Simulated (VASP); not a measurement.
# ZrO2 (Fm-3m) in VASP: single point with PBE

Aim: the single point of ZrO2 with PBE.

All numbers are computed with VASP 6.6.1; they aren't measurements. Logs are shortened: lines on timing, memory, paths and dates and some standing lists are left out, and cuts for length are marked.

## 1. The cell of the first run

The structure is cubic, space group Fm-3m (No. 225). Conventional cell: a = 5.116 Å, b = 5.116 Å, c = 5.116 Å, α = 90.00°, β = 90.00°, γ = 90.00°. Zr (site symmetry m-3m) has 8 O at 2.22 Å within 2.9 Å. O (site symmetry -43m) has 4 Zr at 2.22 Å and 6 O at 2.56 Å within 2.9 Å.

## 2. Single point, PBE

The input, INCAR:

```
  ALGO = Normal
  EDIFF = 1E-6
  ENCUT = 600
  GGA = PE
  GGA_COMPAT = False
  ISIF = 2
  ISMEAR = 0
  LASPH = True
  LCHARG = True
  LELF = True
  LREAL = False
  LVHAR = True
  LWAVE = False
  NBANDS = 19
  NELM = 120
  PREC = Accurate
  SIGMA = 0.02
```

The input, KPOINTS:

```
k-points
0
Gamma
  8 8 8
```

The input, POSCAR:

```
ZrO2
1.0
    0.0000000000      2.5579375649      2.5579375649
    2.5579375649      0.0000000000      2.5579375649
    2.5579375649      2.5579375649      0.0000000000
Zr O
1 2
Direct
    0.0000000000      0.0000000000      0.0000000000
    0.2500000000      0.2500000000      0.2500000000
    0.7500000000      0.7500000000      0.7500000000
```

Potentials or basis: VASP PAW PBE potentials, release 64 (Zr_sv, O).

On the command line:

```sh
$ cat potpaw_PBE.64/Zr_sv/POTCAR potpaw_PBE.64/O/POTCAR > POTCAR
$ mpirun -np 1 vasp_std > vasp.out
```

OUTCAR:

```text
EDIFF = 1E-6
   ENCUT = 600
   GGA = PE
   ISIF = 2
   ISMEAR = 0
   LASPH = True
   LREAL = False
   NELM = 120
   PREC = Accurate

 ion  position               nearest neighbor table
   1  0.000  0.000  0.000-   3 2.22   3 2.22   3 2.22   2 2.22   3 2.22   2 2.22   2 2.22   2 2.22

   2  0.250  0.250  0.250-   1 2.22   1 2.22   1 2.22   1 2.22
   3  0.750  0.750  0.750-   1 2.22   1 2.22   1 2.22   1 2.22

  LATTYP: Found a face centered cubic cell.
 ALAT       =     5.1158751298

  Lattice vectors:

 A1 = (   0.0000000000,   2.5579375649,   2.5579375649)
 A2 = (   2.5579375649,   0.0000000000,   2.5579375649)
 A3 = (   2.5579375649,   2.5579375649,   0.0000000000)

Analysis of symmetry for initial positions (statically):
=====================================================================
 Subroutine PRICEL returns:
 Original cell was already a primitive cell.

 Routine SETGRP: Setting up the symmetry group for a
 face centered cubic supercell.

 Subroutine GETGRP returns: Found 48 space group operations
 (whereof 48 operations were pure point group operations)
 out of a pool of 48 trial point group operations.

The static configuration has the point symmetry O_h .

Analysis of symmetry for dynamics (positions and initial velocities):
=====================================================================
 Subroutine PRICEL returns:
 Original cell was already a primitive cell.

 Routine SETGRP: Setting up the symmetry group for a
 face centered cubic supercell.

 Subroutine GETGRP returns: Found 48 space group operations
 (whereof 48 operations were pure point group operations)
 out of a pool of 48 trial point group operations.

The dynamic configuration has the point symmetry O_h .

 Subroutine INISYM returns: Found 48 space group operations
 (whereof 48 operations are pure point group operations),
 and found     1 'primitive' translations

----------------------------------------------------------------------------------------

                                     Primitive cell

  volume of cell :      33.4734

  direct lattice vectors                    reciprocal lattice vectors
     0.000000000  2.557937565  2.557937565    -0.195469978  0.195469978  0.195469978
     2.557937565  0.000000000  2.557937565     0.195469978 -0.195469978  0.195469978
     2.557937565  2.557937565  0.000000000     0.195469978  0.195469978 -0.195469978

  length of vectors
     3.617469996  3.617469996  3.617469996     0.338563934  0.338563934  0.338563934

  position of ions in fractional coordinates (direct lattice)
     0.000000000  0.000000000  0.000000000
     0.250000000  0.250000000  0.250000000
     0.750000000  0.750000000  0.750000000

  ion indices of the primitive-cell ions
   primitive index   ion index
                 1           1
                 2           2
                 3           3

----------------------------------------------------------------------------------------

 KPOINTS: k-points

Automatic generation of k-mesh.
 Grid dimensions read from file:
 generate k-points for:    8    8    8

 Generating k-lattice:

  Cartesian coordinates                     Fractional coordinates (reciprocal lattice)
    -0.024433747  0.024433747  0.024433747     0.125000000  0.000000000  0.000000000
     0.024433747 -0.024433747  0.024433747     0.000000000  0.125000000  0.000000000
     0.024433747  0.024433747 -0.024433747     0.000000000  0.000000000  0.125000000

  Length of vectors
     0.042320492  0.042320492  0.042320492

  Shift w.r.t. Gamma in fractional coordinates (k-lattice)
     0.000000000  0.000000000  0.000000000

 Subroutine IBZKPT returns following result:
 ===========================================

 Found     29 irreducible k-points:

 Following reciprocal coordinates:
            Coordinates               Weight
  0.000000  0.000000  0.000000      1.000000
  0.125000  0.000000  0.000000      8.000000
  0.250000  0.000000  0.000000      8.000000
  0.375000  0.000000  0.000000      8.000000
  0.500000  0.000000  0.000000      4.000000
  0.125000  0.125000  0.000000      6.000000
[... 16 lines left out ...]
  0.500000  0.250000  0.125000     48.000000
 -0.375000  0.250000  0.125000     24.000000
 [... further k-points ...]
   k-points           NKPTS =     29   k-points in BZ     NKDIM =     29   number of bands    NBANDS=     19
   number of dos      NEDOS =    301   number of ions     NIONS =      3
   total plane-waves  NPLWV =  27000
   dimension x,y,z NGX =    30 NGY =   30 NGZ =   30
   dimension x,y,z NGXF=    60 NGYF=   60 NGZF=   60
   ions per type =               1   2
   NGX,Y,Z   is equivalent  to a cutoff of  13.79, 13.79, 13.79 a.u.
   NGXF,Y,Z  is equivalent  to a cutoff of  27.57, 27.57, 27.57 a.u.
 SYSTEM =  unknown system
   PREC   = accura    normal or accurate (medium, high low for compatibility)
   ISTART =      0    job   : 0-new  1-cont  2-samecut
   ICHARG =      2    charge: 1-file 2-atom 10-const
   ISPIN  =      1    spin polarized calculation?
   LNONCOLLINEAR =      F non collinear calculations
   LSORBIT =      F    spin-orbit coupling
   LASPH  =      T    aspherical Exc in radial PAW
   ENCUT  =  600.0 eV  44.10 Ry    6.64 a.u.   7.22  7.22  7.22*2*pi/ulx,y,z
   NELM   =    120;   NELMIN=  2; NELMDL= -5     # of ELM steps
   EDIFF  = 0.1E-05   stopping-criterion for ELM
   LREAL  =      F    real-space projection
   EDIFFG = 0.1E-04   stopping-criterion for IOM
   NSW    =      0    number of steps for IOM
   IBRION =     -1    ionic relax: 0-MD 1-quasi-New 2-CG
   NFREE  =      0    steps in history (QN), initial steepest desc. (CG)
   ISIF   =      2    stress and relaxation
   ISYM   =      2    0-nonsym 1-usesym 2-fastsym
   POTIM  = 0.5000    time-step for ionic-motion
   TEBEG  =    0.0;   TEEND  =   0.0 temperature during run
   PSTRESS=    0.0 pullay stress
   NELECT =      24.0000    total number of electrons
   NUPDOWN=      -1.0000    fix difference up-down
   EMIN   =  10.00;   EMAX   =-10.00  energy-range for DOS
   EFERMI =   0.00;   METHOD = LEGACY
   ISMEAR =     0;   SIGMA  =   0.02  broadening in eV -4-tet -1-fermi 0-gaus
   EFERMI_NEDOS =   21; number of points for ismear=-14 and -15
   IALGO  =     38    algorithm
   IMIX   =      4    mixing-type and parameters
     AMIX     =   0.40;   BMIX     =  1.00
     AMIX_MAG =   1.60;   BMIX_MAG =  1.00
  volume/ion in A,a.u.               =      11.16        75.30
  Fermi-wavevector in a.u.,A,eV,Ry     =   1.465251  2.768923 29.211164  2.146960
  Thomas-Fermi vector in A             =   2.581130
   LORBIT       =      0    0 simple, 1 ext, 2 COOP (PROOUT), +10 PAW based schemes
   GGA     = PE    functional components
   LHFCALC =     F    Hartree Fock is set to
   AEXX    =    0.0000 exact exchange contribution
   IVDW    =     0    specifies the selected vdW correction
   LEPSILON=     F    determine dielectric tensor
   LRPA    =     F    only Hartree local field effects (RPA)
 non-spin polarized calculation
 Gauss-broadening in eV      SIGMA  =   0.02
  energy-cutoff  :      600.00
  volume of cell :       33.47
 maximum number of plane-waves:      1139
 NGX is ok and might be reduce to    30
   NGX = 15   NGY = 15   NGZ = 15

 number of electron      23.9999994 magnetization

 Free energy of the ion-electron system (eV)
  ---------------------------------------------------
  ext. energy  EPLUGINS =         0.00000000
  ---------------------------------------------------
  free energy    TOTEN  =       -28.57332247 eV

  energy without entropy =      -28.57332247  energy(sigma->0) =      -28.57332247

 E-fermi :   7.1432     XC(G=0): -11.7009

 val. band max:        7.0504803127   @ k =   0.5000   0.5000   0.0000
 cond. band min:      10.3623174561   @ k =   0.0000   0.0000   0.0000
 fundamental gap:      3.3118371434
 Fermi energy:         7.1432082491

 k-point     1 :       0.0000    0.0000    0.0000
  band No.  band energies     occupation
      1     -41.1094      2.00000
      2     -18.9277      2.00000
      3     -18.9277      2.00000
      4     -18.9277      2.00000
      5     -11.0726      2.00000
      6      -8.5716      2.00000
[... 11 lines left out ...]
     18      16.2344      0.00000
     19      21.3137      0.00000

 k-point     2 :       0.1250    0.0000    0.0000
  band No.  band energies     occupation
      1     -41.1031      2.00000
      2     -19.0308      2.00000
      3     -18.9373      2.00000
      4     -18.9373      2.00000
      5     -10.8653      2.00000
      6      -8.7220      2.00000
[... 11 lines left out ...]
     18      16.0146      0.00000
     19      20.9626      0.00000

 k-point     3 :       0.2500    0.0000    0.0000
  band No.  band energies     occupation
      1     -41.0880      2.00000
      2     -19.2643      2.00000
      3     -18.9606      2.00000
      4     -18.9606      2.00000
      5     -10.4145      2.00000
      6      -8.9968      2.00000
[... 11 lines left out ...]
     18      15.9963      0.00000
     19      20.2562      0.00000

 k-point     4 :       0.3750    0.0000    0.0000
  band No.  band energies     occupation
      1     -41.0727      2.00000
      2     -19.4797      2.00000
      3     -18.9836      2.00000
      4     -18.9836      2.00000
      5     -10.1438      2.00000
      6      -9.0403      2.00000
[... 407 lines left out ...]
     18      16.6782      0.00000
     19      21.0148      0.00000

 k-point    23 :       0.5000    0.2500    0.1250
  band No.  band energies     occupation
      1     -41.0643      2.00000
      2     -19.4393      2.00000
      3     -19.1482      2.00000
      4     -19.0173      2.00000
      5      -9.7462      2.00000
      6      -9.2773      2.00000
[... 11 lines left out ...]
     18      17.5118      0.00000
     19      21.1580      0.00000

 k-point    24 :      -0.3750    0.2500    0.1250
  band No.  band energies     occupation
      1     -41.0592      2.00000
      2     -19.4776      2.00000
      3     -19.1838      2.00000
      4     -19.0302      2.00000
      5      -9.7518      2.00000
      6      -9.1686      2.00000
[... 11 lines left out ...]
     18      17.6358      0.00000
     19      21.3972      0.00000

 [... further k-points ...]

------------------------ aborting loop because EDIFF is reached ----------------------------------------

  FORCE on cell =-STRESS in cart. coord.  units (eV):
  Direction    XX          YY          ZZ          XY          YZ          ZX
  --------------------------------------------------------------------------------------
  -------------------------------------------------------------------------------------
  Total        0.0143586      0.0143586      0.0143586      0.0000000      0.0000000      0.0000000
  in kB        0.6872650      0.6872650      0.6872650      0.0000000      0.0000000      0.0000000
  external PRESSURE =       0.6872650 kB  Pullay stress =       0.0000000 kB

 VOLUME and BASIS-vectors are now :
 -----------------------------------------------------------------------------
  energy-cutoff  :      600.00
  volume of cell :       33.47
      direct lattice vectors                 reciprocal lattice vectors
     0.000000000  2.557937565  2.557937565    -0.195469978  0.195469978  0.195469978
     2.557937565  0.000000000  2.557937565     0.195469978 -0.195469978  0.195469978
     2.557937565  2.557937565  0.000000000     0.195469978  0.195469978 -0.195469978

 POSITION                                       TOTAL-FORCE (eV/Angst)
 -----------------------------------------------------------------------------------
      0.00000      0.00000      0.00000        -0.000000     -0.000000     -0.000000
      1.27897      1.27897      1.27897         0.000000      0.000000     -0.000000
      3.83691      3.83691      3.83691        -0.000000     -0.000000      0.000000
 -----------------------------------------------------------------------------------
    total drift:                                0.000000     -0.000000      0.000000

  FREE ENERGIE OF THE ION-ELECTRON SYSTEM (eV)
  ---------------------------------------------------
  free  energy   TOTEN  =       -28.5733224708 eV

  energy  without entropy=      -28.5733224708  energy(sigma->0) =      -28.57332247
```

It took 57 s on 1 thread of Intel Xeon Platinum 8375C at 2.90GHz (Ice Lake), shared host; peak memory 0.18 GiB.

Results:

| Item | Value |
| --- | --- |
| Free energy | -28.5733 eV |
| Pressure | 0.1 GPa |
| Band gap on the k mesh | 3.31 eV (least direct gap 3.74 eV) |

A k mesh can miss the band edges.
